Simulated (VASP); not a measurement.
A run of VASP 6.6.1 is set up as follows.

File INCAR:

```
PREC = Accurate
ENCUT = 400
EDIFF = 1E-6
ISMEAR = 0
SIGMA = 0.15
LREAL = F
LASPH = T
NELM = 120
ALGO = Normal
ISIF = 2
LWAVE = F
LCHARG = F
NBANDS = 38
GGA_COMPAT = F
NELMDL = -8
```

Contents of KPOINTS:

```
Automatic mesh
0
Gamma
  1 1 1
```

The input POSCAR:

```
Al16H
1.0
    8.1000000000      0.0000000000      0.0000000000
    0.0000000000      5.7275650000      0.0000000000
    0.0000000000      0.0000000000     17.2956740000
Al H
16 1
Direct
    0.2500000000      0.2499999564      0.0578179260
    0.7500000000      0.2499999564      0.0578179260
    0.2500000000      0.7500000436      0.0578179260
    0.7500000000      0.7500000436      0.0578179260
   -0.0004393827      0.0000446961      0.0847602123
    0.5022693827      0.0000295064      0.1172559682
    0.0019951852      0.5000281970      0.0997030240
    0.5021309877      0.5000343078      0.1114533033
    0.3436809877      0.2553121615      0.2299753106
    0.8209029630      0.2430596597      0.2101275729
    0.3436120988      0.7449944261      0.2299265701
    0.8210082716      0.7573831113      0.2101112105
    0.0846303704      0.0001072009      0.2366203826
    0.5912748148      0.0001319933      0.2813051402
    0.0763438272      0.5000538623      0.2554003388
    0.5957850617      0.5003211662      0.2785031679
    0.0466195062      0.4986990108      0.3481545732
```

Potentials or basis: VASP PAW LDA potentials, release 64 (Al, H).

The run is started by

```sh
$ cat potpaw_LDA.64/Al/POTCAR potpaw_LDA.64/H/POTCAR > POTCAR
$ mpirun -np 1 vasp_gam > vasp.out
```

(1) Predict the largest force.

(2) What does it give for the band gap on the k mesh?

Results:

(1) 0.554 eV/Å.

(2) zero (an odd number of electrons rules out a gap without spin polarisation).

Caveat: the k points lie up to 1.10 Å⁻¹ apart, too coarse for converged energies and pressures of a metal; there is no dipole correction, which matters where the two faces differ.

Timing: the LDA single point behind this (17 atoms in its input) needed 43 s of wall time on one MPI rank of Intel Xeon 8481C. The host was shared, so the time is rough.
